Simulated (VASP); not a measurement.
# NaCl (Fm-3m) in VASP: a series of runs

NaCl is run at these levels: PBE; tasks: single point.

Everything below comes from runs of VASP 6.6.1. Logs are shortened: lines on timing, memory, paths and dates and some standing lists are left out, and cuts for length are marked.

### 1 The cell of the first run

The structure is cubic, space group Fm-3m (No. 225). The conventional cell has a = 5.696 Å, b = 5.696 Å, c = 5.696 Å, α = 90.00°, β = 90.00°, γ = 90.00°. Na (site symmetry m-3m) has 6 Cl at 2.85 Å within 3.8 Å. Within 3.8 Å of Cl (site symmetry m-3m) lie 6 Na at 2.85 Å.

### 2 Single point, PBE

Input file INCAR:

```
SYSTEM = NaCl
ALGO     = Normal         ! electronic algorithm
EDIFF    = 1E-6           ! SCF threshold, eV
ENCUT    = 500            ! plane-wave cutoff, eV
GGA      = PE             ! functional
GGA_COMPAT= .False.      
ISIF     = 2              ! what is computed and relaxed
ISMEAR   = 1              ! smearing method
LASPH    = .True.         ! aspherical terms in the spheres
LCHARG   = .False.        ! write CHGCAR
LREAL    = .False.        ! projectors in reciprocal space
LWAVE    = .False.        ! write WAVECAR
NBANDS   = 14             ! bands
NELM     = 120            ! most SCF steps
PREC     = Accurate       ! precision mode
SIGMA    = 0.005          ! smearing width, eV
```

Input file KPOINTS:

```
k-points
0
Gamma
  10 10 10
  0 0 0
```

Input file POSCAR:

```
NaCl
1.0
    0.0000000000      2.8479480661      2.8479480661
    2.8479480661      0.0000000000      2.8479480661
    2.8479480661      2.8479480661      0.0000000000
Na Cl
1 1
Direct
    0.0000000000      0.0000000000      0.0000000000
    0.5000000000      0.5000000000      0.5000000000
```

Potentials or basis: VASP PAW PBE potentials, release 64 (Na_pv, Cl).

Command:

```
> cat potpaw_PBE.64/Na_pv/POTCAR potpaw_PBE.64/Cl/POTCAR > POTCAR
> mpirun -np 1 vasp_std > vasp.out
```

OUTCAR:

```text
SYSTEM = NaCl
   EDIFF = 1E-6
   ENCUT = 500
   GGA = PE
   ISIF = 2
   ISMEAR = 1
   LASPH = .True.
   LREAL = .False.
   NELM = 120
   PREC = Accurate

 ion  position               nearest neighbor table
   1  0.000  0.000  0.000-
   2  0.500  0.500  0.500-

  LATTYP: Found a face centered cubic cell.
 ALAT       =     5.6958961322

  Lattice vectors:

 A1 = (   0.0000000000,   2.8479480661,   2.8479480661)
 A2 = (   2.8479480661,   0.0000000000,   2.8479480661)
 A3 = (   2.8479480661,   2.8479480661,   0.0000000000)

Analysis of symmetry for initial positions (statically):
=====================================================================
 Subroutine PRICEL returns:
 Original cell was already a primitive cell.

 Routine SETGRP: Setting up the symmetry group for a
 face centered cubic supercell.

 Subroutine GETGRP returns: Found 48 space group operations
 (whereof 48 operations were pure point group operations)
 out of a pool of 48 trial point group operations.

The static configuration has the point symmetry O_h .

Analysis of symmetry for dynamics (positions and initial velocities):
=====================================================================
 Subroutine PRICEL returns:
 Original cell was already a primitive cell.

 Routine SETGRP: Setting up the symmetry group for a
 face centered cubic supercell.

 Subroutine GETGRP returns: Found 48 space group operations
 (whereof 48 operations were pure point group operations)
 out of a pool of 48 trial point group operations.

The dynamic configuration has the point symmetry O_h .

 Subroutine INISYM returns: Found 48 space group operations
 (whereof 48 operations are pure point group operations),
 and found     1 'primitive' translations

----------------------------------------------------------------------------------------

                                     Primitive cell

  volume of cell :      46.1983

  direct lattice vectors                    reciprocal lattice vectors
     0.000000000  2.847948066  2.847948066    -0.175564999  0.175564999  0.175564999
     2.847948066  0.000000000  2.847948066     0.175564999 -0.175564999  0.175564999
     2.847948066  2.847948066  0.000000000     0.175564999  0.175564999 -0.175564999

  length of vectors
     4.027606780  4.027606780  4.027606780     0.304087499  0.304087499  0.304087499

  position of ions in fractional coordinates (direct lattice)
     0.000000000  0.000000000  0.000000000
     0.500000000  0.500000000  0.500000000

  ion indices of the primitive-cell ions
   primitive index   ion index
                 1           1
                 2           2

----------------------------------------------------------------------------------------

 KPOINTS: k-points

Automatic generation of k-mesh.
 Grid dimensions read from file:
 generate k-points for:   10   10   10

 Generating k-lattice:

  Cartesian coordinates                     Fractional coordinates (reciprocal lattice)
    -0.017556500  0.017556500  0.017556500     0.100000000  0.000000000  0.000000000
     0.017556500 -0.017556500  0.017556500     0.000000000  0.100000000  0.000000000
     0.017556500  0.017556500 -0.017556500     0.000000000  0.000000000  0.100000000

  Length of vectors
     0.030408750  0.030408750  0.030408750

  Shift w.r.t. Gamma in fractional coordinates (k-lattice)
     0.000000000  0.000000000  0.000000000

 Subroutine IBZKPT returns following result:
 ===========================================

 Found     47 irreducible k-points:

 Following reciprocal coordinates:
            Coordinates               Weight
  0.000000  0.000000  0.000000      1.000000
  0.100000  0.000000  0.000000      8.000000
  0.200000  0.000000  0.000000      8.000000
  0.300000  0.000000  0.000000      8.000000
  0.400000  0.000000  0.000000      8.000000
  0.500000  0.000000  0.000000      4.000000
[... 16 lines left out ...]
  0.300000  0.300000  0.000000      6.000000
  0.400000  0.300000  0.000000     24.000000
 [... further k-points ...]
   k-points           NKPTS =     47   k-points in BZ     NKDIM =     47   number of bands    NBANDS=     14
   number of dos      NEDOS =    301   number of ions     NIONS =      2
   total plane-waves  NPLWV =  27000
   dimension x,y,z NGX =    30 NGY =   30 NGZ =   30
   dimension x,y,z NGXF=    60 NGYF=   60 NGZF=   60
   ions per type =               1   1
   NGX,Y,Z   is equivalent  to a cutoff of  12.38, 12.38, 12.38 a.u.
   NGXF,Y,Z  is equivalent  to a cutoff of  24.77, 24.77, 24.77 a.u.
 SYSTEM =  NaCl
   PREC   = accura    normal or accurate (medium, high low for compatibility)
   ISTART =      0    job   : 0-new  1-cont  2-samecut
   ICHARG =      2    charge: 1-file 2-atom 10-const
   ISPIN  =      1    spin polarized calculation?
   LNONCOLLINEAR =      F non collinear calculations
   LSORBIT =      F    spin-orbit coupling
   LASPH  =      T    aspherical Exc in radial PAW
   ENCUT  =  500.0 eV  36.75 Ry    6.06 a.u.   7.34  7.34  7.34*2*pi/ulx,y,z
   NELM   =    120;   NELMIN=  2; NELMDL= -5     # of ELM steps
   EDIFF  = 0.1E-05   stopping-criterion for ELM
   LREAL  =      F    real-space projection
   EDIFFG = 0.1E-04   stopping-criterion for IOM
   NSW    =      0    number of steps for IOM
   IBRION =     -1    ionic relax: 0-MD 1-quasi-New 2-CG
   NFREE  =      0    steps in history (QN), initial steepest desc. (CG)
   ISIF   =      2    stress and relaxation
   ISYM   =      2    0-nonsym 1-usesym 2-fastsym
   POTIM  = 0.5000    time-step for ionic-motion
   TEBEG  =    0.0;   TEEND  =   0.0 temperature during run
   PSTRESS=    0.0 pullay stress
   NELECT =      14.0000    total number of electrons
   NUPDOWN=      -1.0000    fix difference up-down
   EMIN   =  10.00;   EMAX   =-10.00  energy-range for DOS
   EFERMI =   0.00;   METHOD = LEGACY
   ISMEAR =     1;   SIGMA  =   0.01  broadening in eV -4-tet -1-fermi 0-gaus
   EFERMI_NEDOS =   21; number of points for ismear=-14 and -15
   IALGO  =     38    algorithm
   IMIX   =      4    mixing-type and parameters
     AMIX     =   0.40;   BMIX     =  1.00
     AMIX_MAG =   1.60;   BMIX_MAG =  1.00
  volume/ion in A,a.u.               =      23.10       155.88
  Fermi-wavevector in a.u.,A,eV,Ry     =   1.099619  2.077978 16.451638  1.209161
  Thomas-Fermi vector in A             =   2.236016
   LORBIT       =      0    0 simple, 1 ext, 2 COOP (PROOUT), +10 PAW based schemes
   GGA     = PE    functional components
   LHFCALC =     F    Hartree Fock is set to
   AEXX    =    0.0000 exact exchange contribution
   IVDW    =     0    specifies the selected vdW correction
   LEPSILON=     F    determine dielectric tensor
   LRPA    =     F    only Hartree local field effects (RPA)
 non-spin polarized calculation
 Methfessel and Paxton  Order N= 1 SIGMA  =   0.01
  energy-cutoff  :      500.00
  volume of cell :       46.20
 maximum number of plane-waves:      1211
 NGX is ok and might be reduce to    30

 number of electron      13.9999992 magnetization

 Free energy of the ion-electron system (eV)
  ---------------------------------------------------
  ext. energy  EPLUGINS =         0.00000000
  ---------------------------------------------------
  free energy    TOTEN  =        -6.77771140 eV

  energy without entropy =       -6.77771140  energy(sigma->0) =       -6.77771140

 E-fermi :  -0.8003     XC(G=0):  -8.0407

 val. band max:       -0.8989800855   @ k =   0.0000   0.0000   0.0000
 cond. band min:       4.0959315860   @ k =   0.0000   0.0000   0.0000
 fundamental gap:      4.9949116716
 Fermi energy:        -0.8003415450

 k-point     1 :       0.0000    0.0000    0.0000
  band No.  band energies     occupation
      1     -21.7767      2.00000
      2     -21.7767      2.00000
      3     -21.7767      2.00000
      4     -13.4933      2.00000
      5      -0.8990      2.00000
      6      -0.8990      2.00000
      7      -0.8990      2.00000
      8       4.0959      0.00000
      9      10.1891      0.00000
     10      10.1891      0.00000
     11      10.1891      0.00000
     12      12.3119      0.00000
     13      12.3119      0.00000
     14      13.8693      0.00000

 k-point     2 :       0.1000    0.0000    0.0000
  band No.  band energies     occupation
      1     -21.7791      2.00000
      2     -21.7768      2.00000
      3     -21.7768      2.00000
      4     -13.4653      2.00000
      5      -1.1340      2.00000
      6      -0.9239      2.00000
      7      -0.9239      2.00000
      8       4.4175      0.00000
      9       9.8019      0.00000
     10      10.3160      0.00000
     11      10.3160      0.00000
     12      12.1085      0.00000
     13      12.1085      0.00000
     14      14.5208      0.00000

 k-point     3 :       0.2000    0.0000    0.0000
  band No.  band energies     occupation
      1     -21.7854      2.00000
      2     -21.7773      2.00000
      3     -21.7773      2.00000
      4     -13.3906      2.00000
      5      -1.6616      2.00000
      6      -0.9878      2.00000
      7      -0.9878      2.00000
      8       5.1597      0.00000
      9       9.2160      0.00000
     10      10.4838      0.00000
     11      10.4838      0.00000
     12      12.0078      0.00000
     13      12.0078      0.00000
     14      14.7312      0.00000

 k-point     4 :       0.3000    0.0000    0.0000
  band No.  band energies     occupation
      1     -21.7932      2.00000
      2     -21.7779      2.00000
      3     -21.7779      2.00000
      4     -13.2956      2.00000
      5      -2.2070      2.00000
      6      -1.0641      2.00000
      7      -1.0641      2.00000
      8       5.8832      0.00000
      9       8.9991      0.00000
     10      10.3228      0.00000
     11      10.3228      0.00000
     12      12.6758      0.00000
     13      12.6758      0.00000
     14      14.2407      0.00000

 k-point     5 :       0.4000    0.0000    0.0000
  band No.  band energies     occupation
      1     -21.7995      2.00000
      2     -21.7784      2.00000
      3     -21.7784      2.00000
      4     -13.2163      2.00000
      5      -2.5955      2.00000
      6      -1.1240      2.00000
      7      -1.1240      2.00000
      8       6.2451      0.00000
      9       9.2593      0.00000
     10      10.0909      0.00000
     11      10.0909      0.00000
[... 276 lines left out ...]
 k-point    22 :      -0.2000    0.2000    0.0000
  band No.  band energies     occupation
      1     -21.7918      2.00000
      2     -21.7819      2.00000
      3     -21.7776      2.00000
      4     -13.2692      2.00000
      5      -2.1270      2.00000
      6      -1.3988      2.00000
      7      -1.0624      2.00000
      8       6.4170      0.00000
      9       8.7141      0.00000
     10       9.6198      0.00000
     11      10.8577      0.00000
     12      11.5215      0.00000
     13      13.9641      0.00000
     14      16.5512      0.00000

 k-point    23 :       0.3000    0.3000    0.0000
  band No.  band energies     occupation
      1     -21.7898      2.00000
      2     -21.7813      2.00000
      3     -21.7813      2.00000
      4     -13.2529      2.00000
      5      -2.1219      2.00000
      6      -1.2851      2.00000
      7      -1.2851      2.00000
      8       6.4374      0.00000
      9       7.8673      0.00000
     10       9.5368      0.00000
     11      11.9312      0.00000
     12      11.9312      0.00000
     13      13.4132      0.00000
     14      17.8050      0.00000

 k-point    24 :       0.4000    0.3000    0.0000
  band No.  band energies     occupation
      1     -21.7923      2.00000
      2     -21.7826      2.00000
      3     -21.7820      2.00000
      4     -13.1996      2.00000
      5      -2.2918      2.00000
      6      -1.4202      2.00000
      7      -1.3476      2.00000
      8       6.7795      0.00000
      9       7.7131      0.00000
     10       9.3913      0.00000
     11      12.0205      0.00000
     12      12.5534      0.00000
     13      14.1815      0.00000
     14      16.7579      0.00000

 [... further k-points ...]

------------------------ aborting loop because EDIFF is reached ----------------------------------------

  FORCE on cell =-STRESS in cart. coord.  units (eV):
  Direction    XX          YY          ZZ          XY          YZ          ZX
  --------------------------------------------------------------------------------------
  -------------------------------------------------------------------------------------
  Total       -0.0143879     -0.0143879     -0.0143879      0.0000000     -0.0000000      0.0000000
  in kB       -0.4989794     -0.4989794     -0.4989794      0.0000000     -0.0000000      0.0000000
  external PRESSURE =      -0.4989794 kB  Pullay stress =       0.0000000 kB

 VOLUME and BASIS-vectors are now :
 -----------------------------------------------------------------------------
  energy-cutoff  :      500.00
  volume of cell :       46.20
      direct lattice vectors                 reciprocal lattice vectors
     0.000000000  2.847948066  2.847948066    -0.175564999  0.175564999  0.175564999
     2.847948066  0.000000000  2.847948066     0.175564999 -0.175564999  0.175564999
     2.847948066  2.847948066  0.000000000     0.175564999  0.175564999 -0.175564999

 POSITION                                       TOTAL-FORCE (eV/Angst)
 -----------------------------------------------------------------------------------
      0.00000      0.00000      0.00000         0.000000      0.000000      0.000000
      2.84795      2.84795      2.84795        -0.000000      0.000000     -0.000000
 -----------------------------------------------------------------------------------
    total drift:                               -0.000000      0.000000      0.000000

  FREE ENERGIE OF THE ION-ELECTRON SYSTEM (eV)
  ---------------------------------------------------
  free  energy   TOTEN  =        -6.7777113956 eV

  energy  without entropy=       -6.7777113956  energy(sigma->0) =       -6.77771140
```

Wall time 27 s (1 thread of Intel Xeon 8481C, shared host); peak memory 0.17 GiB.

Results:

* Free energy: -6.7777 eV
* Pressure: 0.0 GPa
* Band gap on the k mesh: 4.99 eV

A k mesh can miss the band edges. A hybrid or GW would open this gap; PBE tends to underestimate it.

(Continued in part 2 of 2.)
